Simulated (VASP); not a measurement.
A run of VASP 6.6.1 is set up as follows.

File INCAR:

```
SYSTEM = LiTlSe2
ALGO = Normal ; EDIFF = 1E-6
ENCUT = 520 ; GGA = PE
ISIF = 2 ; ISMEAR = -1
LASPH = .True. ; LCHARG = .False.
LREAL = Auto ; LWAVE = .False.
NBANDS = 70 ; NELM = 100
PREC = Accurate ; SIGMA = 0.02
```

Contents of KPOINTS:

```
k-points
0
Gamma
  2 2 2
  0 0 0
```

File POSCAR:

```
LiTlSe2
1.0
    8.6898790000      0.0000000000      0.0000000000
    0.0000000000      8.6898790000      0.0000000000
    0.0000000000      0.0000000000      6.0938730000
Li Se Tl
4 8 4
Direct
    0.0016560645      0.0010404057      0.0079389577
   -0.0026123494      0.4961819376      0.0069420547
    0.5126299227     -0.0099557198      0.0047273712
    0.5084710616      0.5130982836      0.0051143173
   -0.0038023544      0.2435084539      0.2344069199
    0.2498564134     -0.0053562311      0.7690357183
   -0.0008040388      0.7506020510      0.2350459224
    0.2505972753      0.5012753342      0.7642801220
    0.5036880260      0.2467851394      0.2299092876
    0.7507143655      0.0021246556      0.7808996019
    0.4966256722      0.7467925618      0.2309962810
    0.7523562756      0.5049795285      0.7731135847
    0.2490697511      0.2494788477      0.5004602164
    0.2493750488      0.7479228422      0.5015414663
    0.7486788941      0.2542763829      0.4952910899
    0.7521995416      0.7510022867      0.4956312677
```

Potentials or basis: VASP PAW PBE potentials, release 64 (Li_sv, Se, Tl_d).

Launch:

```bash
$ cat potpaw_PBE.64/Li_sv/POTCAR potpaw_PBE.64/Se/POTCAR potpaw_PBE.64/Tl_d/POTCAR > POTCAR
$ mpirun -np 1 vasp_std > vasp.out
```

Task: What does it give for the band gap on the k mesh?

Result: 0.31 eV.

Task: What does it give for the largest force?

Result: 0.580 eV/Å.

Forces on the atoms (eV/Å):
```
Li  -0.017 -0.110 -0.123
Li   0.084  0.034 -0.038
Li  -0.272  0.135 -0.027
Li  -0.136 -0.355 -0.131
Se   0.240  0.184 -0.132
Se   0.119  0.223  0.109
Se   0.118 -0.063 -0.279
Se   0.031 -0.175  0.313
Se  -0.277  0.091 -0.129
Se   0.140 -0.015 -0.465
Se   0.155  0.155  0.136
Se   0.004 -0.139 -0.156
Tl   0.122 -0.134  0.015
Tl  -0.047  0.098 -0.037
Tl  -0.079 -0.129  0.561
Tl  -0.186  0.201  0.383
```

Caveat: the k points lie up to 0.52 Å⁻¹ apart; the atoms stand as in a frame of molecular dynamics; spin-orbit coupling is left out, which moves the levels of the heavy elements. A k mesh can miss the band edges.

Timing: the PBE single point behind this (16 atoms in its input) took 11 min (wall time) on one MPI rank of Intel Xeon 8259CL. The host was shared with other jobs.
